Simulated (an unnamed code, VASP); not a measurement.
# In2GaP3 in VASP and in the unnamed code

INCAR

```
PREC = Accurate
ENCUT = 600
EDIFF = 1E-6
ISMEAR = 0
SIGMA = 0.1
LREAL = F
LASPH = T
NELM = 60
ALGO = Normal
ISIF = 3
LWAVE = F
LCHARG = F
GGA = PE
IBRION = 2
NSW = 80
EDIFFG = -0.025
KPAR = 4
```

The input KPOINTS:

```
Automatic mesh
0
Gamma
  4 2 4
```

The input POSCAR:

```
In2GaP3
1.0
    0.0337231940     -4.1431227712     -0.0072485528
    8.0784033346     -0.0674463880     -0.0550207696
   -2.0952717857      2.1039183208      8.7119180959
In Ga P
4 2 6
Direct
    0.8355918069      0.4175496397      0.6743544499
    0.8462883272      0.9197632482      0.6888977274
    0.1568067110      0.0743020515      0.3235820658
    0.2028883350      0.5551854806      0.3226253732
    0.5064665695      0.2654267512     -0.0189247603
    0.4580549789      0.7564124632     -0.0050767616
    0.4730018446      0.4858769374      0.8584138740
    0.3787947637      0.9647372756      0.8565668336
    0.0806618613      0.2761992340      0.1516635728
    0.0754751554      0.8011439232      0.1734475205
    0.7598964260      0.0983258704      0.4744942177
    0.7260732207      0.6350771250      0.4999558869
```

Input for the unnamed code:

```yaml
crystal:
  lattice:
    - [0.033723194, -4.1431227712, -0.0072485528]
    - [8.0784033346, -0.067446388, -0.0550207696]
    - [-2.0952717857, 2.1039183208, 8.7119180959]
  atoms:
    - { symbol: In, position: [0.8355918069, 0.4175496397, 0.6743544499] }
    - { symbol: In, position: [0.8462883272, 0.9197632482, 0.6888977274] }
    - { symbol: In, position: [0.156806711, 0.0743020515, 0.3235820658] }
    - { symbol: In, position: [0.202888335, 0.5551854806, 0.3226253732] }
    - { symbol: Ga, position: [0.5064665695, 0.2654267512, -0.0189247603] }
    - { symbol: Ga, position: [0.4580549789, 0.7564124632, -0.0050767616] }
    - { symbol: P, position: [0.4730018446, 0.4858769374, 0.858413874] }
    - { symbol: P, position: [0.3787947637, 0.9647372756, 0.8565668336] }
    - { symbol: P, position: [0.0806618613, 0.276199234, 0.1516635728] }
    - { symbol: P, position: [0.0754751554, 0.8011439232, 0.1734475205] }
    - { symbol: P, position: [0.759896426, 0.0983258704, 0.4744942177] }
    - { symbol: P, position: [0.7260732207, 0.635077125, 0.4999558869] }
basis:
  ecutwfc: 420
kpoints:
  mp_grid: { grid: [4, 2, 4] }
hamiltonian:
  xc: pbe
scf:
  occupations: { method: gaussian, width: 0.1 }
  lower_state_search: "off"
output:
  forces: true
  stress: true
  eigenvalues: true
relax:
  adjacent_minimum: "off"
  f_tol: 0.025
  max_steps: 60
  cell: { stress_tol: 0.25 }
```

Alike in both runs: task relaxation of cell and atoms; functional PBE; k mesh 4 × 2 × 4; occupations gaussian, width 0.1 eV; no spin polarisation.

|  | VASP | unnamed code |
| --- | --- | --- |
| version | VASP 6.6.1 | unnamed code |
| potentials or method | VASP PAW PBE potentials, release 64 (In_d, Ga_d, P) | scalar-relativistic, plane waves, PAW |
| plane-wave cutoff (eV) | 600 | 420 |
| valence electrons in the cell | 108 | 108 |

```tsv
	VASP	unnamed code	unnamed code less VASP
gap on the k mesh at the Fermi level, each at its own relaxed structure (eV)	0.62	0.62	0.000
relaxed volume (Å³/atom)	24.53	24.51	-0.020
relaxed length of the cell vector where the two differ most in proportion (Å)	8.233	8.224	-0.0089
```

Time and hardware:

- unnamed code: 48 s of wall time on 4 threads of an Arm Neoverse V2, started by `dft run input.yaml --threads 4 --pin off --max-ram 8192MiB --backend cpu --events-out ev --progress --plain --runs-dir out`.

Each run was timed once on a shared host, so it is rough. The unnamed code's time covers its whole relaxation, of 5 steps. The unnamed code was a development build.
